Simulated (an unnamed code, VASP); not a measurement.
**Si4O7: VASP beside the unnamed code**

```xyz
11
Lattice="0.0000 4.2358 -2.6899 0.0000 -4.2358 -2.6899 -4.2358 0.0000 2.6899" Properties=species:S:1:pos:R:3 pbc="T T T"
Si   -2.1179   -2.1179   -1.3450
Si   -2.1179    2.1179   -1.3450
Si   -4.2358    0.0000    2.6899
Si   -4.2358    0.0000    0.0000
O    -1.3003    2.9355   -2.6899
O    -3.4182   -0.8176   -1.3450
O    -3.4182   -0.8176    1.3450
O    -2.9355   -2.9355    0.0000
O    -2.7587    1.1235    0.0000
O    -0.8176    0.8176   -4.0349
O    -0.8176    0.8176   -1.3450
```

Change from the starting cell: O vacancy; atom 9 moved 0.000 of the way to it and -0.250 Å across, host rigid.

Alike in both runs: task single point; functional PBE; k mesh 6 × 6 × 6; occupations gaussian, width 0.05 eV; no spin polarisation.

```csv
,VASP,unnamed code
version,VASP 6.6.1,unnamed code
potentials or method,"VASP PAW PBE potentials, release 64 (Si, O)","scalar-relativistic, plane waves, PAW"
plane-wave cutoff (eV),520,420
valence electrons in the cell,58,58
```

|  | VASP | unnamed code | unnamed code less VASP |
| --- | --- | --- | --- |
| gap on the k mesh at the Fermi level (eV) | 1.77 | 1.78 | +0.011 |
| least direct gap on the mesh (eV) | 2.18 | 2.19 | +0.011 |
| pressure (GPa) | -1.0 | -1.3 | -0.23 |
| traceless stress, the component that is largest in VASP (GPa) | -2.38 | -2.35 | +0.039 |
| rms of the force components (eV/Å) | 0.680 | 0.674 | -0.0060 |

Atom by atom the forces differ by 0.012 eV/Å (rms over components).

Cost of the runs:

- unnamed code: 11 s of wall time on 4 threads of an Arm Neoverse V1, started by `dft run input.yaml --threads 4 --pin off --max-ram 8192MiB --backend cpu --events-out ev --progress --plain --runs-dir out`.

Each time is that of a single run on a host shared with other jobs, which can slow it. A run may also have computed things that aren't shown. The unnamed code was a development build. These times show the scale of the cost.
